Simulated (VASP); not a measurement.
Zr7O16 (a cell with a defect): electric field gradients with PBE

The system is Zr7O16 (a cell with a defect).

```
Zr O
1.0
    -0.84776    5.20230    5.25516
     4.30094    0.00000    5.25516
     5.14870    5.20230    0.00000
Zr O
7 16
Direct
  0.48625 0.72275 0.55345
  0.05345 0.23755 0.48625
  0.55345 0.73755 0.98625
  0.51375 0.27725 0.44655
  0.01375 0.77725 0.94655
  0.44655 0.26245 0.01375
  0.94655 0.76245 0.51375
  0.39305 0.08615 0.36285
  0.89305 0.58615 0.86285
  0.86285 0.15795 0.39305
  0.36285 0.65795 0.89305
  0.10695 0.41385 0.13715
  0.60695 0.91385 0.63715
  0.63715 0.34205 0.10695
  0.13715 0.84205 0.60695
  0.30420 0.04210 0.02730
  0.80420 0.54210 0.52730
  0.02730 0.12640 0.80420
  0.52730 0.62640 0.30420
  0.19580 0.45790 0.47270
  0.69580 0.95790 0.97270
  0.47270 0.37360 0.69580
  0.97270 0.87360 0.19580
```

This cell differs from its parent crystal: atoms taken out.

```yaml
Program: VASP 6.6.1
Task: electric field gradients
Functional: PBE
Potentials_or_basis: VASP PAW PBE potentials, release 64 (Zr_sv, O)
Cutoff: 520 eV
k_mesh: 3 × 3 × 3
Occupations: fermi-dirac, width 0.01 eV
Spin: collinear spin
Starting_moments: "[0.0, 0.0, 0.0, 0.0, 0.0, 0.0, 0.0, 0.0, 0.5, 0.5, 0.0, 0.0, 0.0, 0.5, 0.0, 0.5, 0.0, 0.5, 0.0, 0.0, 0.0, 0.0, 0.5] μB"
Dipole_correction: no
Charge: -3
Further_INCAR_settings: ALGO = Normal; EDIFF = 1e-08; NBANDS = 111; NELECT = 183.0
```

```yaml
Largest_force: 2.422 eV/Å
Net_moment: 1.00 μB per cell
Site_moments: Zr -0.00, +0.00, -0.02, -0.01 (each value once); O +0.00, +0.08, +0.06, +0.14, +0.02, +0.01, +0.16, +0.22 (each value once) μB
Largest_electric_field_gradient_by_atom: Zr +53.5, -48.5, +58.2, +52.2, +66.2, +64.5, +58.7; O +10.9, -12.3, -21.2, +11.4, +29.7, +9.2, +19.3, +9.7, +20.1, -12.0, +8.2, -14.7, -14.3, -7.9, +11.5, +44.7 V/Å²
Valence_electrons_inside_the_program's_atomic_spheres: Zr 9.75, 9.76, 9.73 (each value once); O 5.12, 5.02, 5.03, 5.04, 5.00, 5.13, 4.99, 5.01 (each value once)
```

Forces on the atoms (eV/Å):
```
Zr   0.189  0.071 -0.021
Zr  -0.348 -0.224 -1.406
Zr  -0.248  0.530  0.101
Zr  -2.081  0.036  1.238
Zr   0.558  0.028 -0.032
Zr   0.485 -0.470 -1.026
Zr   0.800 -0.443  1.071
O   -0.181  0.659 -0.280
O    0.657 -1.267  1.275
O    1.450  1.140 -1.074
O   -0.531 -0.310  0.305
O    0.744  0.841  1.405
O   -0.051 -0.595 -0.305
O    1.291 -1.200 -1.329
O   -0.875  0.266  0.309
O   -1.045  1.460  0.674
O    0.358 -0.573 -0.236
O   -1.648 -1.037 -0.158
O    0.889  0.501 -0.012
O   -0.027  0.126  0.416
O    0.260  0.044  0.064
O   -0.046 -0.207  0.487
O   -0.600  0.625 -1.466
```

Levels at points of the mesh, in eV from the Fermi level:
Spin up:
| k point | band 89 | band 90 | band 91 | band 92 | band 93 | band 94 | band 95 | band 96 |
| --- | --- | --- | --- | --- | --- | --- | --- | --- |
| (0.00, 0.00, 0.00) | -0.46 | -0.34 | -0.27 | -0.22 | 3.21 | 3.34 | 3.61 | 3.69 |
Spin down:
```
           k point  band 88  band 89  band 90  band 91  band 92  band 93  band 94  band 95
(0.00, 0.00, 0.00)    -0.41    -0.19    -0.13    -0.02     0.01     3.21     3.34     3.61
```

Electric field gradients, principal values (V/Å²):
| atom | least | middle | greatest (by size) |
| --- | --- | --- | --- |
| 1 Zr | -20.443 | -33.076 | 53.519 |
| 2 Zr | 5.569 | 42.893 | -48.462 |
| 3 Zr | -7.873 | -50.342 | 58.215 |
| 4 Zr | -11.493 | -40.682 | 52.175 |
| 5 Zr | -25.415 | -40.760 | 66.175 |
| 6 Zr | -11.884 | -52.600 | 64.484 |
| 7 Zr | -18.343 | -40.381 | 58.725 |
| 8 O | -0.608 | -10.285 | 10.893 |
| 9 O | 2.966 | 9.326 | -12.292 |
| 10 O | 3.909 | 17.316 | -21.225 |
| 11 O | -0.138 | -11.259 | 11.398 |
| 12 O | -2.399 | -27.309 | 29.708 |
| 13 O | -2.677 | -6.478 | 9.154 |
| 14 O | -0.271 | -19.045 | 19.315 |
| 15 O | -1.007 | -8.723 | 9.729 |
| 16 O | -3.897 | -16.209 | 20.107 |
| 17 O | 0.525 | 11.486 | -12.011 |
| 18 O | -0.005 | -8.231 | 8.235 |
| 19 O | 2.189 | 12.511 | -14.700 |
| 20 O | 2.023 | 12.326 | -14.350 |
| 21 O | 0.985 | 6.955 | -7.940 |
| 22 O | -0.271 | -11.247 | 11.518 |
| 23 O | -21.331 | -23.411 | 44.742 |

Wall time 13 min on 4 MPI ranks on Intel(R) Xeon(R) Platinum 8259CL CPU @ 2.50GHz (Skylake/Cascade Lake), with other jobs on the host, peak memory 0.89 GiB a rank.

Caveat: the k points lie up to 0.37 Å⁻¹ apart; the cell carries a net charge on a neutralising background, which shifts energy and pressure; the cell differs from its parent crystal (atoms taken out); the cell is charged against a uniform background, so pressure and absolute levels hang on convention; without QUAD_EFG the Cq values of the log hold for a quadrupole moment of 1 mb, not for the nuclei.
